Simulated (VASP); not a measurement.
Set up this calculation in VASP 6.6.1, as the native input.

| Item | Value |
| --- | --- |
| Task | single point |
| Functional | PBEsol |
| Potentials or basis | VASP PAW PBE potentials, release 64 (Ac, S) |
| Cutoff | 500 eV |
| k mesh | 8 × 8 × 8 |
| Occupations | gaussian, width 0.05 eV |
| Spin | no spin polarisation |
| Dipole correction | no |
| Further INCAR settings | ALGO = Normal; EDIFF = 1e-06; NBANDS = 18 |

The structure of AcS2 lies in POSCAR:

```
AcS2
1.0
    0.0000000000      3.5149888969      3.5149888969
    3.5149888969      0.0000000000      3.5149888969
    3.5149888969      3.5149888969      0.0000000000
Ac S
1 2
Direct
    0.0000000000      0.0000000000      0.0000000000
    0.2500000000      0.2500000000      0.2500000000
    0.7500000000      0.7500000000      0.7500000000
```

These files were run (other wordings do the same):

INCAR

```
PREC     = Accurate       # precision mode
ENCUT    = 500            # plane-wave cutoff, eV
EDIFF    = 1E-6           # SCF threshold, eV
ISMEAR   = 0              # smearing method
SIGMA    = 0.05           # smearing width, eV
LREAL    = False          # projectors in reciprocal space
LASPH    = True           # aspherical terms in the spheres
NELM     = 200            # most SCF steps
ALGO     = Normal         # electronic algorithm
ISIF     = 2              # what is computed and relaxed
LWAVE    = False          # write WAVECAR
LCHARG   = False          # write CHGCAR
GGA      = PS             # functional
NBANDS   = 18             # bands
GGA_COMPAT= False        
LMAXMIX  = 6              # l up to which the mixer works
```

KPOINTS

```
regular mesh
0
Gamma
  8 8 8
```

Potentials or basis: VASP PAW PBE potentials, release 64 (Ac, S).

Launch:

```sh
$ cat potpaw_PBE.64/Ac/POTCAR potpaw_PBE.64/S/POTCAR > POTCAR
$ mpirun -np 1 vasp_std > vasp.out
```

It gave:

| Quantity | Value |
| --- | --- |
| Pressure | -2.1 GPa |
| Band gap on the k mesh | zero (an odd number of electrons rules out a gap without spin polarisation) |

Caveat: the PAW data sets were made with another functional, which shifts forces and pressure a little; spin-orbit coupling is left out, which moves the levels of the heavy elements; an odd number of electrons without spin polarisation forces a metal; a magnetic or distorted state may lie lower.

It took 80 s on 1 thread of Intel Xeon 8259CL (shared host), peak memory 0.23 GiB.
